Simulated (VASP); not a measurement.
Write the native input for VASP 6.6.1 that does the following.

- Task: single point
- Functional: PBE
- Potentials or basis: VASP PAW PBE potentials, release 64 (Zr_sv, Si)
- Cutoff: 400 eV
- k mesh: 6 × 6 × 1
- Occupations: gaussian, width 0.1 eV
- Spin: no spin polarisation
- Dipole correction: yes
- Further INCAR settings: ALGO = Normal; EDIFF = 1e-06; NBANDS = 17; NELMDL = -8

The structure of ZrSi2 lies in POSCAR:

```
ZrSi2
1.0
    3.5171527467      0.0000000000      0.0000000000
    0.0000000000      3.5171527467      0.0000000000
    0.0000000000      0.0000000000     28.2743986400
Zr Si
1 2
Direct
    0.0000000000      0.0000000000      0.3006253151
    0.5000000000      0.5000000000      0.3434905508
    0.5000000000      0.5000000000      0.2577600794
```

The cell was generated, and may not be a known phase.

The input as run:

INCAR

```
SYSTEM = ZrSi2
ALGO = Normal
DIPOL = 0.5 0.5 0.301
EDIFF = 1E-6
ENCUT = 400
GGA = PE
GGA_COMPAT = .False.
IDIPOL = 3
ISIF = 2
ISMEAR = 0
LASPH = .True.
LCHARG = .False.
LDIPOL = .True.
LREAL = .False.
LWAVE = .False.
NBANDS = 17
NELM = 120
NELMDL = -8
PREC = Accurate
SIGMA = 0.1
```

KPOINTS

```
k-points
0
Gamma
  6 6 1
  0 0 0
```

Potentials or basis: VASP PAW PBE potentials, release 64 (Zr_sv, Si).

The run is started by

```sh
$ cat potpaw_PBE.64/Zr_sv/POTCAR potpaw_PBE.64/Si/POTCAR > POTCAR
$ mpirun -np 1 vasp_std > vasp.out
```

Results of the run:

```json
{"Largest force": "0.042 eV/Å", "Band gap on the k mesh": "zero (bands 10 and 11 overlap by 0.52 eV)"}
```

Run time: 63 s on 1 thread of Intel Xeon 8481C, on a shared host, peak memory 0.33 GiB.
